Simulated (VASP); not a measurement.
# CdS3 (P6_3/mmc) in VASP: a series of runs

The runs below take CdS3 through single point, with PBE.

Everything below comes from runs of VASP 6.6.1. Logs are shortened: lines on timing, memory, paths and dates and some standing lists are left out, and cuts for length are marked.

### 1 The cell of the first run

The structure is hexagonal, space group P6_3/mmc (No. 194). The conventional cell has a = 6.936 Å, b = 6.936 Å, c = 6.730 Å, α = 90.00°, β = 90.00°, γ = 120.00°. Cd (site symmetry -6m2) has 12 S at 3.56 to 3.58 Å within 4.7 Å. Within 2.8 Å of S (site symmetry mm2) lie 2 S at 2.10 Å.

The cell was generated, and may not be a known phase.

### 2 Single point, PBE

Contents of INCAR:

```
ALGO = Normal
EDIFF = 1E-6
ENCUT = 630
GGA = PE
GGA_COMPAT = False
ISIF = 2
ISMEAR = 0
LASPH = True
LCHARG = True
LELF = True
LREAL = False
LVHAR = True
LWAVE = False
NBANDS = 48
NELM = 120
PREC = Accurate
SIGMA = 0.02
```

Contents of KPOINTS:

```
k-points
0
Gamma
  6 6 4
```

Contents of POSCAR:

```
CdS3
1.0
    6.9356152869      0.0000000000      0.0000000000
   -3.4678076435      6.0064190293      0.0000000000
    0.0000000000      0.0000000000      6.7300665080
Cd S
2 6
Direct
    0.3333333333      0.6666666667      0.7500000000
    0.6666666667      0.3333333333      0.2500000000
    0.2325583181      0.4651166361      0.2500000000
    0.5348833639      0.7674416819      0.2500000000
    0.2325583181      0.7674416819      0.2500000000
    0.7674416819      0.5348833639      0.7500000000
    0.4651166361      0.2325583181      0.7500000000
    0.7674416819      0.2325583181      0.7500000000
```

Potentials or basis: VASP PAW PBE potentials, release 64 (Cd_sv_GW, S).

On the command line:

```console
cat potpaw_PBE.64/Cd_sv_GW/POTCAR potpaw_PBE.64/S/POTCAR > POTCAR
mpirun -np 1 vasp_std > vasp.out
```

OUTCAR:

```text
EDIFF = 1E-6
   ENCUT = 630
   GGA = PE
   ISIF = 2
   ISMEAR = 0
   LASPH = True
   LREAL = False
   NELM = 120
   PREC = Accurate

 ion  position               nearest neighbor table
   1  0.333  0.667  0.750-
   2  0.667  0.333  0.250-
   3  0.233  0.465  0.250-   4 2.10   5 2.10
   4  0.535  0.767  0.250-   3 2.10   5 2.10
   5  0.233  0.767  0.250-   3 2.10   4 2.10
   6  0.767  0.535  0.750-   7 2.10   8 2.10
   7  0.465  0.233  0.750-   6 2.10   8 2.10
   8  0.767  0.233  0.750-   6 2.10   7 2.10

  LATTYP: Found a hexagonal cell.
 ALAT       =     6.9356152869
 C/A-ratio  =     0.9703632958

  Lattice vectors:

 A1 = (   6.9356152869,   0.0000000000,   0.0000000000)
 A2 = (  -3.4678076435,   6.0064190293,   0.0000000000)
 A3 = (   0.0000000000,   0.0000000000,   6.7300665080)

Analysis of symmetry for initial positions (statically):
=====================================================================
 Subroutine PRICEL returns:
 Original cell was already a primitive cell.

 Routine SETGRP: Setting up the symmetry group for a
 hexagonal supercell.

 Subroutine GETGRP returns: Found 24 space group operations
 (whereof 12 operations were pure point group operations)
 out of a pool of 24 trial point group operations.

The static configuration has the point symmetry D_3d.
 The point group associated with its full space group is D_6h.

Analysis of symmetry for dynamics (positions and initial velocities):
=====================================================================
 Subroutine PRICEL returns:
 Original cell was already a primitive cell.

 Routine SETGRP: Setting up the symmetry group for a
 hexagonal supercell.

 Subroutine GETGRP returns: Found 24 space group operations
 (whereof 12 operations were pure point group operations)
 out of a pool of 24 trial point group operations.

The dynamic configuration has the point symmetry D_3d.
 The point group associated with its full space group is D_6h.

 Subroutine INISYM returns: Found 24 space group operations
 (whereof 12 operations are pure point group operations),
 and found     1 'primitive' translations

[... 101 lines left out ...]
   NELM   =    120;   NELMIN=  2; NELMDL= -5     # of ELM steps
   EDIFF  = 0.1E-05   stopping-criterion for ELM
   LREAL  =      F    real-space projection
   EDIFFG = 0.1E-04   stopping-criterion for IOM
   NSW    =      0    number of steps for IOM
   IBRION =     -1    ionic relax: 0-MD 1-quasi-New 2-CG
   NFREE  =      0    steps in history (QN), initial steepest desc. (CG)
   ISIF   =      2    stress and relaxation
   ISYM   =      2    0-nonsym 1-usesym 2-fastsym
   POTIM  = 0.5000    time-step for ionic-motion
   TEBEG  =    0.0;   TEEND  =   0.0 temperature during run
   PSTRESS=    0.0 pullay stress
   NELECT =      76.0000    total number of electrons
   NUPDOWN=      -1.0000    fix difference up-down
   EMIN   =  10.00;   EMAX   =-10.00  energy-range for DOS
   EFERMI =   0.00;   METHOD = LEGACY
   ISMEAR =     0;   SIGMA  =   0.02  broadening in eV -4-tet -1-fermi 0-gaus
   EFERMI_NEDOS =   21; number of points for ismear=-14 and -15
   IALGO  =     38    algorithm
   IMIX   =      4    mixing-type and parameters
     AMIX     =   0.40;   BMIX     =  1.00
     AMIX_MAG =   1.60;   BMIX_MAG =  1.00
  volume/ion in A,a.u.               =      35.05       236.50
  Fermi-wavevector in a.u.,A,eV,Ry     =   1.059512  2.002188 15.273444  1.122566
  Thomas-Fermi vector in A             =   2.194860
   LORBIT       =      0    0 simple, 1 ext, 2 COOP (PROOUT), +10 PAW based schemes
   GGA     = PE    functional components
   LHFCALC =     F    Hartree Fock is set to
   AEXX    =    0.0000 exact exchange contribution
   IVDW    =     0    specifies the selected vdW correction
   LEPSILON=     F    determine dielectric tensor
   LRPA    =     F    only Hartree local field effects (RPA)
 non-spin polarized calculation
 Gauss-broadening in eV      SIGMA  =   0.02
  energy-cutoff  :      630.00
  volume of cell :      280.36
 maximum number of plane-waves:     10108
 NGX is ok and might be reduce to    60

 number of electron      75.9999972 magnetization

 Free energy of the ion-electron system (eV)
  ---------------------------------------------------
  ext. energy  EPLUGINS =         0.00000000
  ---------------------------------------------------
  free energy    TOTEN  =       -22.51062259 eV

  energy without entropy =      -22.51062259  energy(sigma->0) =      -22.51062259

 E-fermi :   1.0243     XC(G=0):  -7.3257

 val. band max:        0.8472563272   @ k =   0.0000   0.0000   0.5000
 cond. band min:       1.7928718546   @ k =   0.5000   0.0000   0.0000
 fundamental gap:      0.9456155274
 Fermi energy:         1.0242643796

 k-point     1 :       0.0000    0.0000    0.0000
  band No.  band energies     occupation
      1    -100.2510      2.00000
      2    -100.2510      2.00000
      3     -61.3112      2.00000
      4     -61.3112      2.00000
      5     -61.3111      2.00000
      6     -61.3111      2.00000
[... 1060 lines left out ...]
     47       5.5448      0.00000
     48       5.5448      0.00000

------------------------ aborting loop because EDIFF is reached ----------------------------------------

  FORCE on cell =-STRESS in cart. coord.  units (eV):
  Direction    XX          YY          ZZ          XY          YZ          ZX
  --------------------------------------------------------------------------------------
  -------------------------------------------------------------------------------------
  Total       -0.8082085     -0.8082085     -0.0145487      0.0000000     -0.0000000      0.0000000
  in kB       -4.6186390     -4.6186390     -0.0831407      0.0000000     -0.0000000      0.0000000
  external PRESSURE =      -3.1068062 kB  Pullay stress =       0.0000000 kB

 VOLUME and BASIS-vectors are now :
 -----------------------------------------------------------------------------
  energy-cutoff  :      630.00
  volume of cell :      280.36
      direct lattice vectors                 reciprocal lattice vectors
     6.935615287  0.000000000  0.000000000     0.144183314  0.083244275  0.000000000
    -3.467807644  6.006419029  0.000000000     0.000000000  0.166488551  0.000000000
     0.000000000  0.000000000  6.730066508     0.000000000  0.000000000  0.148586942

 POSITION                                       TOTAL-FORCE (eV/Angst)
 -----------------------------------------------------------------------------------
     -0.00000      4.00428      5.04755         0.000000      0.000000      0.000000
      3.46781      2.00214      1.68252         0.000000      0.000000      0.000000
      0.00000      2.79369      1.68252        -0.000000      0.211966     -0.000000
      1.04841      4.60958      1.68252        -0.183568     -0.105983      0.000000
     -1.04841      4.60958      1.68252         0.183568     -0.105983      0.000000
      3.46781      3.21273      5.04755         0.000000     -0.211966      0.000000
      2.41940      1.39684      5.04755         0.183568      0.105983      0.000000
      4.51621      1.39684      5.04755        -0.183568      0.105983      0.000000
 -----------------------------------------------------------------------------------
    total drift:                                0.000001     -0.000000      0.000000

  FREE ENERGIE OF THE ION-ELECTRON SYSTEM (eV)
  ---------------------------------------------------
  free  energy   TOTEN  =       -22.5106225906 eV

  energy  without entropy=      -22.5106225906  energy(sigma->0) =      -22.51062259
```

OSZICAR:

```text
N       E                     dE             d eps       ncg     rms          rms(c)
DAV:   1     0.123364142110E+04    0.12336E+04   -0.41317E+04  2344   0.173E+03
DAV:   2     0.190711258369E+03   -0.10429E+04   -0.93480E+03  2048   0.632E+02
DAV:   3    -0.555403676560E+01   -0.19627E+03   -0.19157E+03  3136   0.258E+02
DAV:   4    -0.225378199525E+02   -0.16984E+02   -0.16790E+02  3144   0.110E+02
DAV:   5    -0.231301331139E+02   -0.59231E+00   -0.58999E+00  3088   0.222E+01    0.254E+01
DAV:   6    -0.226664197120E+02    0.46371E+00   -0.76933E-01  3448   0.767E+00    0.147E+01
DAV:   7    -0.225101680084E+02    0.15625E+00   -0.63223E-01  2696   0.351E+00    0.119E+00
DAV:   8    -0.225099627015E+02    0.20531E-03   -0.65812E-02  3072   0.175E+00    0.513E-01
DAV:   9    -0.225104582287E+02   -0.49553E-03   -0.11604E-02  2968   0.476E-01    0.203E-01
DAV:  10    -0.225104756957E+02   -0.17467E-04   -0.22178E-03  2880   0.227E-01    0.871E-02
DAV:  11    -0.225106001643E+02   -0.12447E-03   -0.26680E-04  2472   0.842E-02    0.506E-02
DAV:  12    -0.225106165159E+02   -0.16352E-04   -0.59275E-05  2664   0.461E-02    0.287E-02
DAV:  13    -0.225106226125E+02   -0.60966E-05   -0.15945E-05  2144   0.226E-02    0.417E-03
DAV:  14    -0.225106225906E+02    0.21877E-07   -0.28883E-06  1832   0.101E-02
   1 F= -.22510623E+02 E0= -.22510623E+02  d E =-.150313E-37
```

stdout:

```text
POSCAR found type information on POSCAR CdS
 POSCAR found :  2 types and       8 ions
 scaLAPACK will be used
 LDA part: xc-table for (Slater+PW92), standard interpolation
 POSCAR, INCAR and KPOINTS ok, starting setup
 FFT: planning ... GRIDC
 FFT: planning ... GRID_SOFT
 FFT: planning ... GRID
 WAVECAR not read
 entering main loop
```

Wall time 6.8 min (1 thread of Intel Xeon Platinum 8259CL at 2.50GHz (Skylake/Cascade Lake), shared host); peak memory 0.67 GiB.

What came out:

- Free energy: -22.5106 eV
- Pressure: -0.3 GPa
- Largest force: 0.212 eV/Å
- Band gap on the k mesh: 0.95 eV (least direct gap 1.38 eV)

Forces on the atoms (eV/Å):
```
Cd   0.000  0.000  0.000
Cd   0.000  0.000  0.000
S    0.000  0.212  0.000
S   -0.184 -0.106  0.000
S    0.184 -0.106  0.000
S    0.000 -0.212  0.000
S    0.184  0.106  0.000
S   -0.184  0.106  0.000
```

Stress tensor (GPa, compression positive):
```
-0.46  0.00  0.00
 0.00 -0.46  0.00
 0.00  0.00 -0.01
```

A k mesh can miss the band edges.

### 3 Single point, PBE

Contents of INCAR:

```
PREC = Accurate
ENCUT = 630
EDIFF = 1E-6
ISMEAR = 0
SIGMA = 0.1
LREAL = F
LASPH = T
NELM = 120
ALGO = Normal
ISIF = 2
LWAVE = F
LCHARG = T
GGA = PE
LELF = T
LVHAR = T
NBANDS = 48
GGA_COMPAT = F
```

Contents of KPOINTS:

```
Automatic mesh
0
Gamma
  6 6 8
```

POSCAR is that of step 2.

Potentials or basis: VASP PAW PBE potentials, release 64 (Cd_sv_GW, S).

On the command line:

```console
cat potpaw_PBE.64/Cd_sv_GW/POTCAR potpaw_PBE.64/S/POTCAR > POTCAR
mpirun -np 1 vasp_std > vasp.out
```

OUTCAR:

```text
PREC = Accurate
   ENCUT = 630
   EDIFF = 1E-6
   ISMEAR = 0
   LREAL = F
   LASPH = T
   NELM = 120
   ISIF = 2
   GGA = PE

 ion  position               nearest neighbor table
   1  0.333  0.667  0.750-
   2  0.667  0.333  0.250-
   3  0.233  0.465  0.250-   4 2.10   5 2.10
   4  0.535  0.767  0.250-   3 2.10   5 2.10
   5  0.233  0.767  0.250-   3 2.10   4 2.10
   6  0.767  0.535  0.750-   7 2.10   8 2.10
   7  0.465  0.233  0.750-   6 2.10   8 2.10
[... 1440 lines left out ...]
  Total       -0.8084228     -0.8084228     -0.0348373      0.0000000     -0.0000000      0.0000000
  in kB       -4.6198637     -4.6198637     -0.1990835      0.0000000     -0.0000000      0.0000000
  external PRESSURE =      -3.1462703 kB  Pullay stress =       0.0000000 kB

 VOLUME and BASIS-vectors are now :
 -----------------------------------------------------------------------------
  energy-cutoff  :      630.00
  volume of cell :      280.36
      direct lattice vectors                 reciprocal lattice vectors
     6.935615287  0.000000000  0.000000000     0.144183314  0.083244275  0.000000000
    -3.467807644  6.006419029  0.000000000     0.000000000  0.166488551  0.000000000
     0.000000000  0.000000000  6.730066508     0.000000000  0.000000000  0.148586942

 POSITION                                       TOTAL-FORCE (eV/Angst)
 -----------------------------------------------------------------------------------
     -0.00000      4.00428      5.04755         0.000000     -0.000000      0.000000
      3.46781      2.00214      1.68252        -0.000000     -0.000000      0.000000
      0.00000      2.79369      1.68252        -0.000000      0.212118      0.000000
      1.04841      4.60958      1.68252        -0.183700     -0.106059     -0.000000
     -1.04841      4.60958      1.68252         0.183700     -0.106059     -0.000000
      3.46781      3.21273      5.04755         0.000000     -0.212118      0.000000
      2.41940      1.39684      5.04755         0.183700      0.106059      0.000000
      4.51621      1.39684      5.04755        -0.183700      0.106059     -0.000000
 -----------------------------------------------------------------------------------
    total drift:                                0.000001     -0.000000      0.000000

  FREE ENERGIE OF THE ION-ELECTRON SYSTEM (eV)
  ---------------------------------------------------
  free  energy   TOTEN  =       -22.5114050752 eV

  energy  without entropy=      -22.5114050752  energy(sigma->0) =      -22.51140508
```

OSZICAR:

```text
N       E                     dE             d eps       ncg     rms          rms(c)
DAV:   1     0.122634636972E+04    0.12263E+04   -0.41511E+04  3912   0.173E+03
DAV:   2     0.193452993133E+03   -0.10329E+04   -0.92555E+03  3384   0.629E+02
DAV:   3    -0.591101381010E+01   -0.19936E+03   -0.19468E+03  5320   0.260E+02
DAV:   4    -0.224746129143E+02   -0.16564E+02   -0.16336E+02  5032   0.107E+02
DAV:   5    -0.231337296473E+02   -0.65912E+00   -0.65619E+00  5360   0.243E+01    0.254E+01
DAV:   6    -0.226663711218E+02    0.46736E+00   -0.74750E-01  5528   0.725E+00    0.147E+01
DAV:   7    -0.225118115680E+02    0.15456E+00   -0.65236E-01  4608   0.352E+00    0.120E+00
DAV:   8    -0.225106009555E+02    0.12106E-02   -0.67271E-02  5040   0.171E+00    0.503E-01
DAV:   9    -0.225112431173E+02   -0.64216E-03   -0.11264E-02  4992   0.465E-01    0.205E-01
DAV:  10    -0.225112625459E+02   -0.19429E-04   -0.19761E-03  4728   0.235E-01    0.808E-02
DAV:  11    -0.225113861688E+02   -0.12362E-03   -0.25486E-04  4296   0.808E-02    0.494E-02
DAV:  12    -0.225113992226E+02   -0.13054E-04   -0.51192E-05  4072   0.443E-02    0.278E-02
DAV:  13    -0.225114049694E+02   -0.57467E-05   -0.16058E-05  3536   0.240E-02    0.314E-03
DAV:  14    -0.225114050752E+02   -0.10582E-06   -0.25521E-06  3048   0.104E-02
   1 F= -.22511405E+02 E0= -.22511405E+02  d E =-.196090E-10
```

stdout:

```text
POSCAR found type information on POSCAR CdS
 POSCAR found :  2 types and       8 ions
 scaLAPACK will be used
 LDA part: xc-table for (Slater+PW92), standard interpolation
 POSCAR, INCAR and KPOINTS ok, starting setup
 FFT: planning ... GRIDC
 FFT: planning ... GRID_SOFT
 FFT: planning ... GRID
 WAVECAR not read
 entering main loop
```

Run time: 7.1 min. Hardware: 1 thread of Intel Xeon 6975P-C (Granite Rapids), shared host; peak memory 0.83 GiB.

Results:

| Property | Result |
| --- | --- |
| Free energy | -22.5114 eV |
| Pressure | -0.3 GPa |
| Largest force | 0.212 eV/Å |
| Band gap on the k mesh | 0.95 eV (least direct gap 1.38 eV) |

Forces on the atoms (eV/Å):
```
Cd   0.000  0.000  0.000
Cd   0.000  0.000  0.000
S    0.000  0.212  0.000
S   -0.184 -0.106  0.000
S    0.184 -0.106  0.000
S    0.000 -0.212  0.000
S    0.184  0.106  0.000
S   -0.184  0.106  0.000
```
